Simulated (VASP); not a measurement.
Wanted: the native input for a VASP 6.6.1 run.

```
Task                               : single point
Functional                         : HSE06
Potentials or basis                : VASP PAW PBE potentials, release 64 (Sn_d, Se)
Cutoff                             : 450 eV
k mesh                             : 6 × 6 × 6
Occupations                        : fermi-dirac, width 0.02 eV
Spin                               : no spin polarisation
Dipole correction                  : no
Grid for exact exchange (PRECFOCK) : Normal
Second try                         : timeout
Further INCAR settings             : ALGO = Normal; EDIFF = 1e-06; NBANDS = 17
Share of exact exchange            : 0.25
Screening parameter                : 0.2079 1/Å
```

Crystal: SnSe.

```
CELL_PARAMETERS angstrom
0.00000 2.91205 2.91205
2.91205 0.00000 2.91205
2.91205 2.91205 0.00000
ATOMIC_POSITIONS crystal
Sn 0.00000 0.00000 0.00000
Se 0.50000 0.50000 0.50000
```

This cell differs from its parent crystal: strain -3.0%.

These files were run (other wordings do the same):

POSCAR

```
SnSe
1.0
    0.0000000000      2.9120497591      2.9120497591
    2.9120497591      0.0000000000      2.9120497591
    2.9120497591      2.9120497591      0.0000000000
Sn Se
1 1
Direct
    0.0000000000      0.0000000000      0.0000000000
    0.5000000000      0.5000000000      0.5000000000
```

INCAR.step1

```
SYSTEM = SnSe
ALGO = Normal ; EDIFF = 1E-5
ENCUT = 450 ; GGA = PE
GGA_COMPAT = .FALSE. ; ISIF = 2
ISMEAR = -1 ; KPAR = 8
LASPH = .TRUE. ; LREAL = .FALSE.
LWAVE = .TRUE. ; NBANDS = 17
NELM = 120 ; PREC = Accurate
SIGMA = 0.02
```

INCAR.step2

```
SYSTEM = SnSe
ALGO = Normal ; EDIFF = 1E-6
ENCUT = 450 ; GGA = PE
GGA_COMPAT = .FALSE. ; HFSCREEN = 0.2079
ISIF = 2 ; ISMEAR = -1
ISTART = 1 ; KPAR = 8
LASPH = .TRUE. ; LCHARG = .TRUE.
LHFCALC = .TRUE. ; LREAL = .FALSE.
LVHAR = .TRUE. ; LWAVE = .FALSE.
NBANDS = 17 ; NELM = 120
PREC = Accurate ; PRECFOCK = Normal
SIGMA = 0.02
```

KPOINTS

```
k-points
0
G
  6 6 6
  0 0 0
```

Potentials or basis: VASP PAW PBE potentials, release 64 (Sn_d, Se).

Run with:

```sh
$ cat potpaw_PBE.64/Sn_d/POTCAR potpaw_PBE.64/Se/POTCAR > POTCAR
$ cp INCAR.step1 INCAR
$ mpirun -np 8 vasp_std > vasp.out
$ cp INCAR.step2 INCAR
$ mpirun -np 8 vasp_std > vasp.out
```

It gave:

The pressure is 5.6 GPa. The band gap on the k mesh is 0.95 eV.

Caveat: the cell differs from its parent crystal (strain -3.0%); the cell stands under pressure; the structure was generated, so it needn't be the stable form of SnSe; the PAW data sets were made with another functional, which shifts forces and pressure a little; spin-orbit coupling is left out, which moves the levels of the heavy elements.

It took 28 min on 8 MPI ranks on AMD EPYC 7R43 64-Core Processor (Zen 3), on a shared host, peak memory 0.23 GiB a rank.
